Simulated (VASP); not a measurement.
SiC:

```
CELL_PARAMETERS angstrom
0.00000 2.18987 2.18987
2.18987 0.00000 2.18987
2.18987 2.18987 0.00000
ATOMIC_POSITIONS crystal
Si 0.00000 0.00000 0.00000
C 0.25000 0.25000 0.25000
```

| Item | Value |
| --- | --- |
| Program | VASP 6.6.1 |
| Task | relaxation of cell and atoms |
| Functional | PBE |
| Dispersion | D3(BJ) |
| Potentials or basis | VASP PAW PBE potentials, release 64 (Si, C) |
| Cutoff | 600 eV |
| k mesh | 10 × 10 × 10 |
| Occupations | gaussian, width 0.02 eV |
| Spin | no spin polarisation |

At the start: pressure -4.7 GPa; volume 10.50 Å³/atom.

Q: How do energy, volume and symmetry change on relaxing?

A: Over 3 steps the energy falls by 3.5 meV/atom and the volume is 10.27 Å³/atom (-2.2 %); space group F-43m (No. 216, to 0.1 Å) before and after.

Step by step:
```csv
step,energy change (eV),largest force (eV/Å),pressure (GPa),volume (Å³)
1,0.0000,0.0000,-4.71,21.00
2,0.0005,0.0000,5.25,20.08
3,-0.0070,0.0000,-0.01,20.54
```

Final structure:
```xyz
2
Lattice="0.0000 2.1737 2.1737 2.1737 0.0000 2.1737 2.1737 2.1737 0.0000" Properties=species:S:1:pos:R:3 pbc="T T T"
Si    0.0000    0.0000    0.0000
C     1.0868    1.0868    1.0868
```

Timing: the PBE+D3(BJ) cell relaxation behind this (2 atoms in its input) took 47 s of wall time on one MPI rank of Intel Xeon 8481C. The command was `mpirun -np 1 vasp_std > vasp.out`. The host was shared with other jobs.
